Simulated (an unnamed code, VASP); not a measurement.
Si4O7 in VASP and in the unnamed code

Contents of INCAR:

```
SYSTEM = Si4O7
  PREC = Accurate
  ENCUT = 520
  EDIFF = 1E-6
  ISMEAR = 0
  SIGMA = 0.05
  LREAL = .FALSE.
  LASPH = .TRUE.
  NELM = 80
  ALGO = Normal
  ISIF = 2
  LWAVE = .FALSE.
  LCHARG = .FALSE.
  GGA = PE
  NBANDS = 40
```

File KPOINTS:

```
regular mesh
0
G
  4 4 4
  0 0 0
```

Contents of POSCAR:

```
Si4O7
1.0
    5.0799801732      0.0000000000      0.0000000000
    0.0000000000      5.0799801732      0.0000000000
    0.0000000000      0.0000000000      7.0914769300
Si O
4 7
Direct
    0.2944292339      0.2944292339      0.0000000000
    0.2055707661      0.7944292339      0.2500000000
    0.7055707661      0.7055707661      0.5000000000
    0.7944292339      0.2055707661      0.7500000000
    0.4053663613      0.7409644515      0.4248320116
    0.7590355485      0.9053663613      0.6748320116
    0.5946336387      0.2590355485      0.9248320116
    0.7409644515      0.4053663613      0.5751679884
    0.9296522457      0.7252525826      0.3142887782
    0.2590355485      0.5946336387      0.0751679884
    0.0946336387      0.2409644515      0.8251679884
```

Input for the unnamed code:

```yaml
crystal:
  lattice:
    - [5.0799801732, 0.0, 0.0]
    - [0.0, 5.0799801732, 0.0]
    - [0.0, 0.0, 7.09147693]
  atoms:
    - { symbol: Si, position: [0.2944292339, 0.2944292339, 0.0] }
    - { symbol: Si, position: [0.2055707661, 0.7944292339, 0.25] }
    - { symbol: Si, position: [0.7055707661, 0.7055707661, 0.5] }
    - { symbol: Si, position: [0.7944292339, 0.2055707661, 0.75] }
    - { symbol: O, position: [0.4053663613, 0.7409644515, 0.4248320116] }
    - { symbol: O, position: [0.7590355485, 0.9053663613, 0.6748320116] }
    - { symbol: O, position: [0.5946336387, 0.2590355485, 0.9248320116] }
    - { symbol: O, position: [0.7409644515, 0.4053663613, 0.5751679884] }
    - { symbol: O, position: [0.9296522457, 0.7252525826, 0.3142887782] }
    - { symbol: O, position: [0.2590355485, 0.5946336387, 0.0751679884] }
    - { symbol: O, position: [0.0946336387, 0.2409644515, 0.8251679884] }
basis:
  ecutwfc: 420
kpoints:
  mp_grid: { grid: [4, 4, 4] }
hamiltonian:
  xc: pbe
  pseudopotentials: { kind: paw, paw: { folder: soft_1 } }
scf:
  occupations: { method: gaussian, width: 0.05 }
output:
  forces: true
  stress: true
  eigenvalues: true
  write_density: true
  write_potential: true
  elf: true
  volumetric_format: npy
```

Change from the starting cell: O vacancy; atom 9 moved 0.000 of the way to it and -0.225 Å across, host rigid.

Alike in both runs: task single point; functional PBE; k mesh 4 × 4 × 4; occupations gaussian, width 0.05 eV; no spin polarisation.

```csv
,VASP,unnamed code
version,VASP 6.6.1,unnamed code
potentials or method,"VASP PAW PBE potentials, release 64 (Si, O)","scalar-relativistic, plane waves, PAW"
plane-wave cutoff (eV),520,420
valence electrons in the cell,58,58
```

|  | VASP | unnamed code | unnamed code less VASP |
| --- | --- | --- | --- |
| gap on the k mesh at the Fermi level (eV) | 2.61 | 2.62 | +0.005 |
| least direct gap on the mesh (eV) | 2.68 | 2.68 | +0.004 |
| pressure (GPa) | 0.3 | 0.3 | -0.05 |
| traceless stress, the component that is largest in VASP (GPa) | 4.92 | 4.85 | -0.077 |
| rms of the force components (eV/Å) | 1.704 | 1.689 | -0.0155 |

Atom by atom the forces differ by 0.019 eV/Å (rms over components). With one functional, cell and mesh, what is left measures potentials, basis and numerics.

Cost of the runs:

|  | VASP | unnamed code |
| --- | --- | --- |
| wall time | not given | 6 s |
| run on | 1 core | 4 threads |
| processor | Intel Xeon Platinum 8488C (Sapphire Rapids) | Intel Xeon Platinum 8488C (Sapphire Rapids) |
| launch command | `mpirun -np 1 vasp_std > vasp.out` | `dft run input.yaml --threads 4 --pin off --max-ram 8192MiB --backend cpu --events-out ev --progress --plain --runs-dir out` |

Each run was timed once on a host shared with other jobs, which can slow it. A time includes anything else that the run computed. The unnamed code was a development build.
